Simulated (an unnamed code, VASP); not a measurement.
**Ti3C: VASP beside the unnamed code**

```
Ti C
1.0
    -1.77298    1.77298    4.10632
     1.77298   -1.77298    4.10632
     1.77298    1.77298   -4.10632
Ti C
3 1
Direct
  0.50000 0.50000 0.00000
  0.25000 0.75000 0.50000
  0.75000 0.25000 0.50000
  0.00000 0.00000 0.00000
```

Alike in both runs: functional r2SCAN; k mesh 18 × 18 × 18; occupations gaussian, width 0.1 eV; no spin polarisation.

The unnamed code relaxed the structure, and its values are those at the end. VASP's run is a single point on that final structure, the one shown.

|  | VASP | unnamed code |
| --- | --- | --- |
| version | VASP 6.6.1 | unnamed code |
| potentials or method | VASP PAW PBE potentials, release 64 (Ti_sv, C) | scalar-relativistic, plane waves, PAW |
| plane-wave cutoff (eV) | 520 | 500 |
| valence electrons in the cell | 40 | 40 |

|  | VASP | unnamed code | unnamed code less VASP |
| --- | --- | --- | --- |
| gap on the k mesh at the Fermi level (eV) | none | none | - |
| pressure (GPa) | 0.8 | 0.0 | -0.83 |

VASP's potentials were made for PBE, not for r2SCAN. A gap of «none» marks a metal or a gap that the smearing closes.

Time and hardware:

- unnamed code: 6.1 min of wall time on 1 thread of an Intel Xeon Platinum 8259CL (Skylake/Cascade Lake), started by `dft run input.yaml --threads 1 --pin off --max-ram 2560MiB --backend cpu --events-out ev --progress --plain --runs-dir out`.

Each run was timed once on a shared host, so it is rough. The unnamed code's time covers its whole relaxation, of 4 steps. The unnamed code was a development build.
